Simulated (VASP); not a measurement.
Li2Se: elastic constants with PBEsol

Crystal: Li2Se.

```
CELL_PARAMETERS angstrom
0.00000 2.92176 2.92176
2.92176 0.00000 2.92176
2.92176 2.92176 0.00000
ATOMIC_POSITIONS crystal
Li 0.25000 0.25000 0.25000
Li 0.75000 0.75000 0.75000
Se 0.00000 0.00000 0.00000
```

```json
{"Program": "VASP 6.6.1", "Task": "elastic constants", "Functional": "PBEsol", "Potentials or basis": "VASP PAW PBE potentials, release 64 (Li_sv, Se)", "Cutoff": "750 eV", "k mesh": "6 × 6 × 6", "Occupations": "gaussian, width 0.01 eV", "Spin": "no spin polarisation", "Dipole correction": "no", "Ions in elastic constants": "relaxed", "Further INCAR settings": "ALGO = Normal; EDIFF = 1e-08; IBRION = 6; POTIM = 0.015; NSW = 1; ISIF = 3"}
```

```
Elastic constants C11, C12, C44                         : 78, 26, 32 GPa
Voigt bulk modulus                                      : 44 GPa
Highest phonon frequency at Γ, LO-TO splitting left out : 374 cm⁻¹
```

Phonon frequencies in cm⁻¹ (negative: imaginary):
| q point | frequencies |
| --- | --- |
| (0.000, 0.000, 0.000) | 0 0 0 314 314 314 374 374 374 |

Elastic tensor in Voigt notation (GPa, in the Cartesian axes of the cell as first typed):
```
78 26 26  0  0  0
26 78 26  0  0  0
26 26 78  0  0  0
 0  0  0 32  0  0
 0  0  0  0 32  0
 0  0  0  0  0 32
```

Clamped-ion elastic tensor (GPa):
```
78 26 26  0  0  0
26 78 26  0  0  0
26 26 78  0  0  0
 0  0  0 39  0  0
 0  0  0  0 39  0
 0  0  0  0  0 39
```

Wall time 4.3 min on 1 thread of Intel(R) Xeon(R) 6975P-C (Granite Rapids), with other jobs on the host, peak memory 0.3 GiB.

Pressure term: the cell is under a pressure of 2.0 GPa, the mean of the first three numbers on OUTCAR's first "in kB" line. VASP's IBRION = 6 tables leave the pressure out of the nine constants of the upper-left block (C11, C12, …, C33). This is a convention, and it matters only for a stressed cell: the moduli and the test of stability need the slopes of stress against strain, which include it. So 2.0 GPa was added to those nine, and the others, such as C44, are unchanged. That makes C11 78 GPa in place of 76, and the Voigt bulk modulus 44 GPa in place of 42.

Caveat: the cell is under stress, which shifts elastic constants; the PAW data sets were made with another functional, which shifts forces and pressure a little.
